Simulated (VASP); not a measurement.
# Li (R-3m) in VASP: relaxation of cell and atoms with LDA

Aim: the relaxation of cell and atoms of Li with LDA.

Program: VASP 6.6.1. These are calculated values, not measurements. Logs are shortened: lines on timing, memory, paths and dates and some standing lists are left out, and cuts for length are marked.

### Step 1. The cell of the first run

The structure is trigonal, space group R-3m (No. 166). Conventional cell: a = 3.101 Å, b = 3.101 Å, c = 22.765 Å, α = 90.00°, β = 90.00°, γ = 120.00°. Within 4.1 Å of Li (site symmetry -3m) lie 12 Li at 3.10 Å. Within 4.1 Å of Li (site symmetry 3m) lie 12 Li at 3.09 to 3.10 Å.

### Step 2. Relaxation of cell and atoms, LDA

The input, INCAR:

```
SYSTEM = Li
PREC = Accurate
ENCUT = 750
EDIFF = 1E-7
ISMEAR = -1
SIGMA = 0.05
LREAL = .False.
LASPH = .True.
NELM = 120
ALGO = Normal
ISIF = 3
LWAVE = .False.
LCHARG = .False.
IBRION = 2
NSW = 80
EDIFFG = -0.01
GGA_COMPAT = .False.
NELMIN = 4
```

The input, KPOINTS:

```
Automatic mesh
0
Gamma
  8 8 8
  0 0 0
```

The input, POSCAR:

```
Li
1.0
    1.5505000000      0.8951815900      7.5883000000
   -1.5505000000      0.8951815900      7.5883000000
    0.0000000000     -1.7903631800      7.5883000000
Li
3
Direct
    0.0000000000      0.0000000000      0.0000000000
    0.2220000000      0.2220000000      0.2220000000
    0.7780000000      0.7780000000      0.7780000000
```

Potentials or basis: VASP PAW LDA potentials, release 64 (Li_sv).

Launch:

```
> cat potpaw_LDA.64/Li_sv/POTCAR > POTCAR
> mpirun -np 1 vasp_std > vasp.out
```

OUTCAR:

```text
SYSTEM = Li
   PREC = Accurate
   ENCUT = 750
   EDIFF = 1E-7
   ISMEAR = -1
   LREAL = .False.
   LASPH = .True.
   NELM = 120
   ISIF = 3
   IBRION = 2
   NSW = 80
   EDIFFG = -0.01
   NELMIN = 4

 ion  position               nearest neighbor table
   1  0.000  0.000  0.000-
   2  0.222  0.222  0.222-
   3  0.778  0.778  0.778-

  LATTYP: Found a trigonal (rhomboedric) cell.
 ALAT       =     7.7966465368
 COS(alpha) =     0.9209033949

  Lattice vectors:

 A1 = (   1.5505000000,   0.8951815900,   7.5883000000)
 A2 = (  -1.5505000000,   0.8951815900,   7.5883000000)
 A3 = (   0.0000000000,  -1.7903631800,   7.5883000000)

Analysis of symmetry for initial positions (statically):
=====================================================================
 Subroutine PRICEL returns:
 Original cell was already a primitive cell.

 Routine SETGRP: Setting up the symmetry group for a
 trigonal (rhombohedral) supercell.

 Subroutine GETGRP returns: Found 12 space group operations
 (whereof 12 operations were pure point group operations)
 out of a pool of 12 trial point group operations.

The static configuration has the point symmetry D_3d.

Analysis of symmetry for dynamics (positions and initial velocities):
=====================================================================
 Subroutine PRICEL returns:
 Original cell was already a primitive cell.

 Routine SETGRP: Setting up the symmetry group for a
 trigonal (rhombohedral) supercell.

 Subroutine GETGRP returns: Found 12 space group operations
 (whereof 12 operations were pure point group operations)
 out of a pool of 12 trial point group operations.

The dynamic configuration has the point symmetry D_3d.

 Subroutine INISYM returns: Found 12 space group operations
 (whereof 12 operations are pure point group operations),
 and found     1 'primitive' translations

----------------------------------------------------------------------------------------

                                     Primitive cell

  volume of cell :      63.1944

  direct lattice vectors                    reciprocal lattice vectors
     1.550500000  0.895181590  7.588300000     0.322476620  0.186181964  0.043927274
    -1.550500000  0.895181590  7.588300000    -0.322476620  0.186181964  0.043927274
     0.000000000 -1.790363180  7.588300000     0.000000000 -0.372363928  0.043927274

  length of vectors
[... 93 lines left out ...]
   TEBEG  =    0.0;   TEEND  =   0.0 temperature during run
   PSTRESS=    0.0 pullay stress
   NELECT =       9.0000    total number of electrons
   NUPDOWN=      -1.0000    fix difference up-down
   EMIN   =  10.00;   EMAX   =-10.00  energy-range for DOS
   EFERMI =   0.00;   METHOD = LEGACY
   ISMEAR =    -1;   SIGMA  =   0.05  broadening in eV -4-tet -1-fermi 0-gaus
   EFERMI_NEDOS =   21; number of points for ismear=-14 and -15
   IALGO  =     38    algorithm
   IMIX   =      4    mixing-type and parameters
     AMIX     =   0.40;   BMIX     =  1.00
     AMIX_MAG =   1.60;   BMIX_MAG =  1.00
  volume/ion in A,a.u.               =      21.06       142.15
  Fermi-wavevector in a.u.,A,eV,Ry     =   0.854928  1.615579  9.944520  0.730902
  Thomas-Fermi vector in A             =   1.971599
   LORBIT       =      0    0 simple, 1 ext, 2 COOP (PROOUT), +10 PAW based schemes
   GGA     = CA    functional components
   LHFCALC =     F    Hartree Fock is set to
   AEXX    =    0.0000 exact exchange contribution
   IVDW    =     0    specifies the selected vdW correction
   LEPSILON=     F    determine dielectric tensor
   LRPA    =     F    only Hartree local field effects (RPA)
 conjugate gradient relaxation of ions
 non-spin polarized calculation
  energy-cutoff  :      750.00
  volume of cell :       63.19
 maximum number of plane-waves:      2969
 NGX is ok and might be reduce to    70

--------------------------------------- Ionic step        1  -------------------------------------------

 number of electron       9.0000001 magnetization

 Free energy of the ion-electron system (eV)
  ---------------------------------------------------
  ext. energy  EPLUGINS =         0.00000000
  ---------------------------------------------------
  free energy    TOTEN  =        -6.10982251 eV

  energy without entropy =       -6.09690655  energy(sigma->0) =       -6.10336453

------------------------ aborting loop because EDIFF is reached ----------------------------------------

  FORCE on cell =-STRESS in cart. coord.  units (eV):
  Direction    XX          YY          ZZ          XY          YZ          ZX
  --------------------------------------------------------------------------------------
  -------------------------------------------------------------------------------------
  Total       -0.4979302     -0.4979302     -0.7071943      0.0000000     -0.0000000      0.0000000
  in kB      -12.6240993    -12.6240993    -17.9296034      0.0000000     -0.0000000      0.0000000
  external PRESSURE =     -14.3926007 kB  Pullay stress =       0.0000000 kB
[... 209 lines left out ...]
--------------------------------------- Ionic step        7  -------------------------------------------

 number of electron       9.0000000 magnetization

 Free energy of the ion-electron system (eV)
  ---------------------------------------------------
  ext. energy  EPLUGINS =         0.00000000
  ---------------------------------------------------
  free energy    TOTEN  =        -6.14368128 eV

  energy without entropy =       -6.13109354  energy(sigma->0) =       -6.13738741

 E-fermi :   0.7423     XC(G=0):  -7.3242

 val. band max:        0.7405430547   @ k =  -0.3750   0.5000   0.1250
 cond. band min:       0.7425708862   @ k =   0.3750   0.2500   0.2500
 fundamental gap:      0.0020278315
 Fermi energy:         0.7423061378

 k-point     1 :       0.0000    0.0000    0.0000
  band No.  band energies     occupation
      1     -44.7018      2.00000
      2     -44.6813      2.00000
      3     -44.6773      2.00000
      4      -2.7879      2.00000
      5      -0.7413      2.00000
      6      -0.7396      2.00000
      7       7.1159      0.00000
      8       7.1224      0.00000
[... 243 lines left out ...]
 k-point    24 :       0.3750    0.1250    0.1250
  band No.  band energies     occupation
      1     -44.6894      2.00000
      2     -44.6777      2.00000
      3     -44.6694      2.00000
      4      -1.7129      2.00000
      5      -0.4776      2.00000
      6       1.2380      0.00010
      7       5.5257      0.00000
      8       8.2563      0.00000

 [... further k-points ...]
[... 5 lines left out ...]
  --------------------------------------------------------------------------------------
  -------------------------------------------------------------------------------------
  Total        0.0033137      0.0033137     -0.0254576      0.0000000     -0.0000000      0.0000000
  in kB        0.0937027      0.0937027     -0.7198761      0.0000000     -0.0000000      0.0000000
  external PRESSURE =      -0.1774902 kB  Pullay stress =       0.0000000 kB
[... 18 lines left out ...]
  FREE ENERGIE OF THE ION-ELECTRON SYSTEM (eV)
  ---------------------------------------------------
  free  energy   TOTEN  =        -6.1436812820 eV

  energy  without entropy=       -6.1310935356  energy(sigma->0) =       -6.13738741

 reached required accuracy - stopping structural energy minimisation
```

It took 17 min on 1 thread of Intel Xeon 8481C, shared host; peak memory 0.51 GiB.

Results:

```
Free energy                           : -6.1437 eV
Relaxed volume                        : 18.89 Å³/atom
Relaxed cell                          : a = 7.406 Å, b = 7.406 Å, c = 7.406 Å, α = 23.49°, β = 23.49°, γ = 23.49°
Space group after relaxing (to 0.1 Å) : R-3m (No. 166)
Energy gained by relaxing             : 11.3 meV/atom
Ionic steps                           : 7
Pressure after relaxing               : 0.0 GPa
Band gap on the k mesh                : zero (an odd number of electrons rules out a gap without spin polarisation)
```

Forces in eV/Å, atoms in the order of the input:
```
Li   0.000  0.000  0.000
Li   0.000  0.000  0.003
Li   0.000  0.000 -0.003
```

Stress tensor (GPa, compression positive):
```
 0.01  0.00  0.00
 0.00  0.01  0.00
 0.00  0.00 -0.07
```

The path:
```tsv
step	energy change (eV)	largest force (eV/Å)	pressure (GPa)	volume (Å³)
1	0.0000	0.0071	-1.44	63.19
2	-0.0142	0.0070	-1.13	61.48
3	-0.0326	0.0073	-0.23	57.47
4	-0.0334	0.0072	0.04	56.46
5	-0.0334	0.0072	0.01	56.59
6	-0.0335	0.0061	0.00	56.61
7	-0.0339	0.0026	-0.02	56.66
```

Final structure:
```
Li
1.0
     1.50737    0.87028    7.19850
    -1.50737    0.87028    7.19850
     0.00000   -1.74056    7.19850
Li
3
Direct
  0.00000 0.00000 0.00000
  0.22216 0.22216 0.22216
  0.77784 0.77784 0.77784
```

LDA usually gives volumes a few per cent too small. Zero-point motion and thermal expansion aren't in these numbers.
